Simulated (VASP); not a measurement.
# LiCl (P6_3/mmc) in VASP: G0W0 quasiparticle levels with r2SCAN

Aim: the G0W0 quasiparticle levels of LiCl with r2SCAN.

All numbers are computed with VASP 6.6.1; they aren't measurements. Logs are shortened: lines on timing, memory, paths and dates and some standing lists are left out, and cuts for length are marked.

### Step 1. The cell of the first run

Symmetry: P6_3/mmc, No. 194, hexagonal system. Conventional cell: a = 3.575 Å, b = 3.575 Å, c = 6.024 Å, α = 90.00°, β = 90.00°, γ = 120.00°. Within 3.4 Å of Li (site symmetry -3m) lie 6 Cl at 2.56 Å and 2 Li at 3.01 Å. Cl (site symmetry -6m2) has 6 Li at 2.56 Å within 3.4 Å.

### Step 2. G0W0 quasiparticle levels, r2SCAN

POSCAR reads:

```
LiCl
1.0
    3.5749485971      0.0000000000      0.0000000000
   -1.7874742985      3.0959963023      0.0000000000
    0.0000000000      0.0000000000      6.0240820045
Li Cl
2 2
Direct
    0.0000000000      0.0000000000      0.0000000000
    0.0000000000      0.0000000000      0.5000000000
    0.3333333333      0.6666666667      0.2500000000
    0.6666666667      0.3333333333      0.7500000000
```

INCAR.step1 reads:

```
ALGO = Normal
EDIFF = 1E-8
ENCUT = 500
ISMEAR = 0
LASPH = T
LCHARG = F
LMIXTAU = T
LREAL = F
LWAVE = T
METAGGA = R2SCAN
NELM = 80
PREC = Accurate
SIGMA = 0.01
```

INCAR.step2 reads:

```
ALGO = Exact
EDIFF = 1E-8
ENCUT = 500
ISMEAR = 0
ISTART = 1
LASPH = T
LCHARG = F
LMIXTAU = T
LOPTICS = T
LREAL = F
LWAVE = T
METAGGA = R2SCAN
NBANDS = 96
NELM = 1
PREC = Accurate
SIGMA = 0.01
```

INCAR.step3 reads:

```
ALGO = EVGW0
EDIFF = 1E-8
ENCUT = 500
ENCUTGW = 150.0
ISMEAR = 0
ISTART = 1
LASPH = T
LCHARG = F
LMIXTAU = T
LREAL = F
LWAVE = F
METAGGA = R2SCAN
NBANDS = 96
NBANDSGW = 16
NELMGW = 1
NOMEGA = 48
PREC = Accurate
PRECFOCK = Fast
SIGMA = 0.01
```

KPOINTS reads:

```
k-points
0
Gamma
  6 6 2
```

Potentials or basis: VASP PAW PBE potentials, release 64 (Li_GW, Cl_GW).

Run with:

```sh
cat potpaw_PBE.64/Li_GW/POTCAR potpaw_PBE.64/Cl_GW/POTCAR > POTCAR
cp INCAR.step1 INCAR
mpirun -np 1 vasp_std > vasp.out
cp INCAR.step2 INCAR
mpirun -np 1 vasp_std > vasp.out
cp INCAR.step3 INCAR
mpirun -np 1 vasp_std > vasp.out
```

OUTCAR:

```text
EDIFF = 1E-8
   ENCUT = 500
   ENCUTGW = 150.0
   ISMEAR = 0
   ISTART = 1
   LASPH = T
   LREAL = F
   METAGGA = R2SCAN
   NELMGW = 1
   PREC = Accurate
   PRECFOCK = Fast

 ion  position               nearest neighbor table
   1  0.000  0.000  0.000-   3 2.56   4 2.56   3 2.56   4 2.56   4 2.56   3 2.56   2 3.01   2 3.01

   2  0.000  0.000  0.500-   3 2.56   4 2.56   3 2.56   4 2.56   4 2.56   3 2.56   1 3.01   1 3.01

   3  0.333  0.667  0.250-   1 2.56   2 2.56   1 2.56   2 2.56   1 2.56   2 2.56
   4  0.667  0.333  0.750-   1 2.56   2 2.56   1 2.56   2 2.56   1 2.56   2 2.56

  LATTYP: Found a hexagonal cell.
 ALAT       =     3.5749485971
 C/A-ratio  =     1.6850821322

  Lattice vectors:

 A1 = (   3.5749485971,   0.0000000000,   0.0000000000)
 A2 = (  -1.7874742985,   3.0959963023,   0.0000000000)
 A3 = (   0.0000000000,   0.0000000000,   6.0240820045)

Analysis of symmetry for initial positions (statically):
=====================================================================
 Subroutine PRICEL returns:
 Original cell was already a primitive cell.

 Routine SETGRP: Setting up the symmetry group for a
 hexagonal supercell.

 Subroutine GETGRP returns: Found 24 space group operations
 (whereof 12 operations were pure point group operations)
 out of a pool of 24 trial point group operations.

The static configuration has the point symmetry D_3d.
 The point group associated with its full space group is D_6h.

Analysis of symmetry for dynamics (positions and initial velocities):
=====================================================================
 Subroutine PRICEL returns:
 Original cell was already a primitive cell.

 Routine SETGRP: Setting up the symmetry group for a
 hexagonal supercell.

 Subroutine GETGRP returns: Found 24 space group operations
 (whereof 12 operations were pure point group operations)
 out of a pool of 24 trial point group operations.

The dynamic configuration has the point symmetry D_3d.
 The point group associated with its full space group is D_6h.

 Subroutine INISYM returns: Found 24 space group operations
 (whereof 12 operations are pure point group operations),
 and found     1 'primitive' translations

----------------------------------------------------------------------------------------

                                     Primitive cell

  volume of cell :      66.6747

  direct lattice vectors                    reciprocal lattice vectors
     3.574948597  0.000000000  0.000000000     0.279724302  0.161498901  0.000000000
    -1.787474299  3.095996302  0.000000000     0.000000000  0.322997802  0.000000000
     0.000000000  0.000000000  6.024082005     0.000000000  0.000000000  0.166000396

  length of vectors
     3.574948597  3.574948597  6.024082005     0.322997802  0.322997802  0.166000396

  position of ions in fractional coordinates (direct lattice)
     0.000000000  0.000000000  0.000000000
     0.000000000  0.000000000  0.500000000
     0.333333333  0.666666667  0.250000000
     0.666666667  0.333333333  0.750000000

  ion indices of the primitive-cell ions
   primitive index   ion index
                 1           1
                 2           2
                 3           3
                 4           4

----------------------------------------------------------------------------------------

 KPOINTS: k-points

Automatic generation of k-mesh.
 Grid dimensions read from file:
 generate k-points for:    6    6    2

 Generating k-lattice:

  Cartesian coordinates                     Fractional coordinates (reciprocal lattice)
     0.046620717  0.026916483  0.000000000     0.166666667  0.000000000  0.000000000
     0.000000000  0.053832967  0.000000000     0.000000000  0.166666667  0.000000000
     0.000000000  0.000000000  0.083000198     0.000000000  0.000000000  0.500000000

  Length of vectors
     0.053832967  0.053832967  0.083000198

  Shift w.r.t. Gamma in fractional coordinates (k-lattice)
     0.000000000  0.000000000  0.000000000

 Subroutine IBZKPT returns following result:
 ===========================================

 Found     14 irreducible k-points:

 Following reciprocal coordinates:
            Coordinates               Weight
  0.000000  0.000000  0.000000      1.000000
  0.166667 -0.000000  0.000000      6.000000
  0.333333 -0.000000  0.000000      6.000000
  0.500000 -0.000000  0.000000      3.000000
  0.166667  0.166667  0.000000      6.000000
  0.333333  0.166667  0.000000     12.000000
  0.333333  0.333333  0.000000      2.000000
  0.000000  0.000000  0.500000      1.000000
  0.166667 -0.000000  0.500000      6.000000
  0.333333 -0.000000  0.500000      6.000000
  0.500000 -0.000000  0.500000      3.000000
  0.166667  0.166667  0.500000      6.000000
  0.333333  0.166667  0.500000     12.000000
  0.333333  0.333333  0.500000      2.000000
   k-points           NKPTS =     14   k-points in BZ     NKDIM =     72   number of bands    NBANDS=     96
   number of dos      NEDOS =    301   number of ions     NIONS =      4
   total plane-waves  NPLWV =  37632
   dimension x,y,z NGX =    28 NGY =   28 NGZ =   48
   dimension x,y,z NGXF=    56 NGYF=   56 NGZF=   96
   ions per type =               2   2
   NGX,Y,Z   is equivalent  to a cutoff of  13.02, 13.02, 13.25 a.u.
   NGXF,Y,Z  is equivalent  to a cutoff of  26.04, 26.04, 26.49 a.u.
 SYSTEM =  unknown system
   PREC   = accura    normal or accurate (medium, high low for compatibility)
   ISTART =      1    job   : 0-new  1-cont  2-samecut
   ICHARG =      0    charge: 1-file 2-atom 10-const
   ISPIN  =      1    spin polarized calculation?
   LNONCOLLINEAR =      F non collinear calculations
   LSORBIT =      F    spin-orbit coupling
   LASPH  =      T    aspherical Exc in radial PAW
   ENCUT  =  500.0 eV  36.75 Ry    6.06 a.u.   6.52  6.52 10.98*2*pi/ulx,y,z
   NELM   =     60;   NELMIN=  2; NELMDL=  0     # of ELM steps
   EDIFF  = 0.1E-07   stopping-criterion for ELM
   LREAL  =      F    real-space projection
   EDIFFG = 0.1E-06   stopping-criterion for IOM
   NSW    =      0    number of steps for IOM
   IBRION =     -1    ionic relax: 0-MD 1-quasi-New 2-CG
   NFREE  =      0    steps in history (QN), initial steepest desc. (CG)
   ISIF   =      0    stress and relaxation
   ISYM   =      3    0-nonsym 1-usesym 2-fastsym
   POTIM  = 0.5000    time-step for ionic-motion
   TEBEG  =    0.0;   TEEND  =   0.0 temperature during run
   PSTRESS=    0.0 pullay stress
   NELECT =      16.0000    total number of electrons
   NUPDOWN=      -1.0000    fix difference up-down
   EMIN   =  10.00;   EMAX   =-10.00  energy-range for DOS
   EFERMI =   0.00;   METHOD = LEGACY
   ISMEAR =     0;   SIGMA  =   0.01  broadening in eV -4-tet -1-fermi 0-gaus
   EFERMI_NEDOS =   21; number of points for ismear=-14 and -15
   IALGO  =     38    algorithm
   IMIX   =      4    mixing-type and parameters
     AMIX     =   0.40;   BMIX     =  1.00
     AMIX_MAG =   1.60;   BMIX_MAG =  1.00
  volume/ion in A,a.u.               =      16.67       112.49
  Fermi-wavevector in a.u.,A,eV,Ry     =   1.017328  1.922472 14.081443  1.034957
  Thomas-Fermi vector in A             =   2.150723
   LORBIT       =      0    0 simple, 1 ext, 2 COOP (PROOUT), +10 PAW based schemes
   METAGGA = R2SCAN    functional components
   LHFCALC =     T    Hartree Fock is set to
   PRECFOCK=fast      Normal, Fast or Accurate (Low or Medium for compatibility)
   ENCUT4O =  -1.0   cutoff for four orbital integrals eV
   NKREDX  =     1    reduce k-point grid by
   NKREDY  =     1    reduce k-point grid by
   NKREDZ  =     1    reduce k-point grid by
   AEXX    =    1.0000 exact exchange contribution
   HFSCREEN=    0.0000 screening length (either q_TF or 0.3 A-1)
   HFSCREENC=   0.0000 screening length for correlation (either q_TF or 0.3 A-1)
   ENCUTFOCK=  -1.0 apply spherical cutoff to Coloumb kernel
   IVDW    =     0    specifies the selected vdW correction
   LEPSILON=     F    determine dielectric tensor
   LRPA    =     F    only Hartree local field effects (RPA)
   LRPAFORCE           =     F    calculate RPA forces
   ENCUTGW             = 150.0    cutoff for response function in eV
   ENCUTGWSOFT         = 120.0    soft cutoff for Coulomb kernel in GW response function in eV
   ENCUTLF             =  -1.0    cutoff for local field effects
   NELMGW              =     1    number of iterations in solving QP/BSE equation
   NELMHF              =     1    number of iterations in the inner HF iteration
   NKREDLFX            =     1    NKREDLFY  =   1   NKREDLFZ  =   1
 non-spin polarized calculation
 Gauss-broadening in eV      SIGMA  =   0.01
  energy-cutoff  :      500.00
  volume of cell :       66.67
 maximum number of plane-waves:      1712
 NGX is ok and might be reduce to    28
  NGX = 16; NGY = 16; NGZ = 28
   NGX = 13   NGY = 13   NGZ = 21
 maximum number of plane-waves:       289

 QP shifts <psi_nk| G(iteration)W_0 |psi_nk>: iteration 1
 for sc-GW calculations column KS-energies equals QP-energies in previous step
 and V_xc(KS)=  KS-energies - (<T + V_ion + V_H > + <T+V_H+V_ion>^1  + <V_x>^1)

 k-point   1 :       0.0000    0.0000    0.0000
  band No.  KS-energies  QP-energies   sigma(KS)   V_xc(KS)     V^pw_x(r,r')   Z            occupation Imag(sigma)

      1     -15.3104     -15.8982     -16.4819     -15.7147     -24.1202       0.7662       2.0000       1.5843
      2     -14.7602     -15.2079     -16.7729     -16.1774     -24.3960       0.7518       2.0000       1.4368
      3      -4.2036      -5.9005     -14.8836     -12.7549     -17.5565       0.7972       2.0000       0.0982
      4      -1.4423      -2.7414     -16.6343     -15.0325     -18.9151       0.8110       2.0000       0.0679
      5      -1.4423      -2.7414     -16.6343     -15.0325     -18.9151       0.8110       2.0000       0.0679
      6      -1.3953      -2.6888     -16.6593     -15.0688     -18.9462       0.8133       2.0000       0.0678
[... 8 lines left out ...]
     15      11.9787      13.4189      -7.9291      -9.6437      -4.4620       0.8400       0.0000      -0.0904
     16      12.2515      13.4140      -6.5000      -7.8936      -2.7541       0.8341       0.0000      -0.1049

 k-point   2 :       0.1667   -0.0000    0.0000
  band No.  KS-energies  QP-energies   sigma(KS)   V_xc(KS)     V^pw_x(r,r')   Z            occupation Imag(sigma)

      1     -15.1789     -15.7352     -16.5343     -15.8092     -24.1719       0.7673       2.0000       1.5538
      2     -14.6706     -15.1032     -16.8262     -16.2514     -24.4421       0.7525       2.0000       1.4092
      3      -4.0207      -5.6929     -14.9479     -12.8565     -17.5821       0.7996       2.0000       0.0951
      4      -2.2972      -3.7226     -15.8799     -14.1141     -18.2425       0.8072       2.0000       0.0744
      5      -1.8958      -3.2647     -16.1666     -14.4761     -18.4731       0.8098       2.0000       0.0706
      6      -1.7241      -3.0695     -16.3717     -14.7110     -18.6833       0.8102       2.0000       0.0696
[... 8 lines left out ...]
     15      10.6609      11.9317      -6.8382      -8.3464      -3.4096       0.8426       0.0000      -0.0860
     16      11.8231      12.9451      -8.2584      -9.6251      -4.4973       0.8210       0.0000      -0.1126
[... 208 lines left out ...]
      5      -2.6582      -4.1364     -15.6791     -13.8447     -18.1030       0.8058       2.0000       0.0779
      6      -2.6582      -4.1364     -15.6791     -13.8447     -18.1030       0.8058       2.0000       0.0779
[... 8 lines left out ...]
     15      11.7208      12.8083      -8.3524      -9.6746      -4.6154       0.8225       0.0000      -0.1096
     16      11.7208      12.8083      -8.3524      -9.6746      -4.6154       0.8225       0.0000      -0.1096

 k-point  14 :       0.3333    0.3333    0.5000
  band No.  KS-energies  QP-energies   sigma(KS)   V_xc(KS)     V^pw_x(r,r')   Z            occupation Imag(sigma)

      1     -14.4981     -14.8933     -16.9254     -16.3954     -24.5343       0.7454       2.0000       1.3603
      2     -14.4981     -14.8933     -16.9254     -16.3954     -24.5343       0.7454       2.0000       1.3603
      3      -3.7536      -5.3717     -15.0123     -12.9914     -17.5938       0.8007       2.0000       0.0922
      4      -3.7536      -5.3717     -15.0123     -12.9914     -17.5938       0.8007       2.0000       0.0922
      5      -3.2827      -4.8565     -15.3343     -13.3744     -17.8684       0.8030       2.0000       0.0861
      6      -3.2827      -4.8565     -15.3343     -13.3744     -17.8684       0.8030       2.0000       0.0861
[... 8 lines left out ...]
     15      11.1489      12.2488      -8.3775      -9.7028      -4.8114       0.8299       0.0000      -0.0980
     16      11.1489      12.2488      -8.3775      -9.7028      -4.8114       0.8299       0.0000      -0.0980
```

Run time: 22 min. Hardware: 1 thread of Intel Xeon 8259CL, shared host; peak memory 1.1 GiB.

What came out:

| Property | Result |
| --- | --- |
| Quasiparticle gap | 9.18 eV |
| Least direct quasiparticle gap | 9.18 eV |
| Band gap of the starting levels on the mesh | 7.25 eV |
| Least direct gap of the starting levels on the mesh | 7.25 eV |

Caveat: the k points lie up to 0.52 Å⁻¹ apart; bands, screening cutoff and mesh are small and nothing is extrapolated, so the quasiparticle values aren't converged.
